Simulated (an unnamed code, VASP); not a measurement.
**Two plane-wave programs on SiO2**

INCAR

```
  PREC = Accurate
  ENCUT = 520
  EDIFF = 1E-6
  ISMEAR = 0
  SIGMA = 0.05
  LREAL = F
  LASPH = T
  NELM = 60
  ALGO = Normal
  ISIF = 2
  LWAVE = F
  LCHARG = F
  NBANDS = 25
```

KPOINTS

```
Automatic mesh
0
Gamma
  6 6 10
```

The input POSCAR:

```
SiO2
1.0
    4.2666947603      0.0000000000      0.0000000000
    0.0000000000      4.2666947603      0.0000000000
    0.0000000000      0.0000000000      2.3624688888
Si O
2 4
Direct
    0.5000000000      0.5000000000      0.5000000000
    0.0000000000      0.0000000000      0.0000000000
    0.6944252994      0.6944252994      0.0000000000
    0.1944252994      0.8055747006      0.5000000000
    0.3055747006      0.3055747006      0.0000000000
    0.8055747006      0.1944252994      0.5000000000
```

Input for the unnamed code:

```yaml
crystal:
  lattice:
    - [4.2666947603, 0.0, 0.0]
    - [0.0, 4.2666947603, 0.0]
    - [0.0, 0.0, 2.3624688888]
  atoms:
    - { symbol: Si, position: [0.5, 0.5, 0.5] }
    - { symbol: Si, position: [0.0, 0.0, 0.0] }
    - { symbol: O, position: [0.6944252994, 0.6944252994, 0.0] }
    - { symbol: O, position: [0.1944252994, 0.8055747006, 0.5] }
    - { symbol: O, position: [0.3055747006, 0.3055747006, 0.0] }
    - { symbol: O, position: [0.8055747006, 0.1944252994, 0.5] }
basis:
  ecutwfc: 520.0
kpoints:
  mp_grid: { grid: [6, 6, 10] }
hamiltonian:
  xc: lda
  pseudopotentials: { kind: paw, paw: { folder: soft_1 } }
scf:
  occupations: { method: gaussian, width: 0.05 }
output:
  forces: true
  stress: true
  eigenvalues: true
```

Alike in both runs: task single point; functional LDA; k mesh 6 × 6 × 10; occupations gaussian, width 0.05 eV; no spin polarisation.

|  | VASP | unnamed code |
| --- | --- | --- |
| version | VASP 6.6.1 | unnamed code |
| potentials or method | VASP PAW LDA potentials, release 64 (Si, O), cutoff 520 eV | scalar-relativistic, plane waves, PAW |
| valence electrons in the cell | 32 | 32 |

|  | VASP | unnamed code | unnamed code less VASP |
| --- | --- | --- | --- |
| gap on the k mesh at the Fermi level (eV) | 6.98 | 7.00 | +0.023 |
| least direct gap on the mesh (eV) | 6.98 | 7.00 | +0.023 |
| rms of the force components (eV/Å) | 0.026 | 0.027 | +0.0011 |

LDA's correlation is that of Perdew and Zunger in VASP and of Perdew and Wang (1992) in the unnamed code. Atom by atom the forces differ by 0.052 eV/Å (rms over components).

Time and hardware:

- unnamed code: 4.5 s of wall time on 2 threads of an Arm Neoverse N1, started by `dft run input.yaml --threads 2 --pin off --max-ram 4096MiB --backend cpu --events-out ev --progress --plain --runs-dir out`.

Each run was timed once on a host shared with other jobs, which can slow it. A run may also have computed things that aren't shown. The unnamed code was a development build.
